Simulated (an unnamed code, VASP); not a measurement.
# One calculation of CoNiO2, two programs

```
Co Ni O
1.0
     2.94262    0.00000    0.00000
     0.00000    2.94262    0.00000
     0.00000    0.00000    4.35706
Co Ni O
1 1 2
Direct
  0.50000 0.50000 0.50000
  0.00000 0.00000 0.00000
  0.50000 0.50000 0.00000
  0.00000 0.00000 0.50000
```

Alike in both runs: functional PBE; k mesh 14 × 14 × 10; occupations gaussian, width 0.1 eV; collinear spin.

The unnamed code relaxed the structure, and its values are those at the end. VASP's run is a single point on that final structure, the one shown.

```csv
,VASP,unnamed code
version,VASP 6.6.1,unnamed code
potentials or method,"VASP PAW PBE potentials, release 64 (Co, Ni, O)","scalar-relativistic, plane waves, PAW"
plane-wave cutoff (eV),520,420
valence electrons in the cell,31,47
```

```csv
,VASP,unnamed code,unnamed code less VASP
gap on the k mesh at the Fermi level (eV),none,none,-
pressure (GPa),-0.5,0.0,+0.51
net moment per atom (μB),0.24,0.24,-0.002
size of the moment on the site where the two differ most (μB),2.31,2.23,-0.080
```

Site moments also hang on the region over which each program counts them. A gap of «none» marks a metal or a gap that the smearing closes. VASP's potentials hold 31 valence electrons a cell and the unnamed code's 47, so a difference there can come from the potentials and not from the codes.

How long it took:

|  | unnamed code | VASP |
| --- | --- | --- |
| wall time | 7.0 min | not given |
| run on | 1 thread | 1 core |
| processor | Arm Neoverse V1 | Intel Xeon Platinum 8488C (Sapphire Rapids) |
| launch command | `dft run input.yaml --threads 1 --pin off --max-ram 2560MiB --backend cpu --events-out ev --progress --plain --runs-dir out` | `mpirun -np 1 vasp_std > vasp.out` |

Each time is that of a single run on a shared host, so it is rough. The unnamed code's time covers its whole relaxation, of 11 steps. The unnamed code was a development build.
